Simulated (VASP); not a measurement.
A run of VASP 6.6.1:

Contents of INCAR:

```
SYSTEM = TiPd
  PREC = Accurate
  ENCUT = 400
  EDIFF = 1E-6
  ISMEAR = 0
  SIGMA = 0.1
  LREAL = .FALSE.
  LASPH = .TRUE.
  NELM = 120
  ALGO = Normal
  ISIF = 2
  LWAVE = .FALSE.
  LCHARG = .TRUE.
  LDIPOL = .TRUE.
  IDIPOL = 3
  DIPOL = 0.5 0.5 0.501
  GGA = PE
  LELF = .TRUE.
  LVHAR = .TRUE.
  LVACPOTAV = .TRUE.
  NBANDS = 78
  GGA_COMPAT = .FALSE.
  NELMDL = -8
```

File KPOINTS:

```
regular mesh
0
G
  9 5 1
  0 0 0
```

POSCAR

```
TiPd
1.0
    2.7750899900      0.0000000000      0.0000000000
    0.0000000000      4.8757813000      0.0000000000
    0.0000000000      0.0000000000     28.4261296547
Ti Pd
6 6
Direct
    0.0000000000      0.7024778600      0.2990206582
    0.0000000000      0.2975221400      0.3794123929
    0.0000000000      0.7024778600      0.4598041275
    0.0000000000      0.3058828794      0.5401464819
    0.0000000000      0.7087968121      0.6237926318
    0.0000000000      0.2692536589      0.7017355104
    0.5000000000      0.1866044800      0.2990206582
    0.5000000000      0.8133955200      0.3794123929
    0.5000000000      0.1866044800      0.4598041275
    0.5000000000      0.8142646693      0.5417126896
    0.5000000000      0.1938846261      0.6213254917
    0.5000000000      0.7703350451      0.7031284662
```

Potentials or basis: VASP PAW PBE potentials, release 64 (Ti_sv, Pd).

The run is started by

```sh
$ cat potpaw_PBE.64/Ti_sv/POTCAR potpaw_PBE.64/Pd/POTCAR > POTCAR
$ mpirun -np 1 vasp_std > vasp.out
```

Hardware: 1 thread of Oxide Virtual Turin-like Processor, on a shared host.

**Question.** How long does it take, and how much memory?

**Answer.** Run time: 29 min on 1 thread of Oxide Virtual Turin-like Processor, with other jobs on the host, peak memory 0.43 GiB. Counts: scf iterations 43, k points 15.
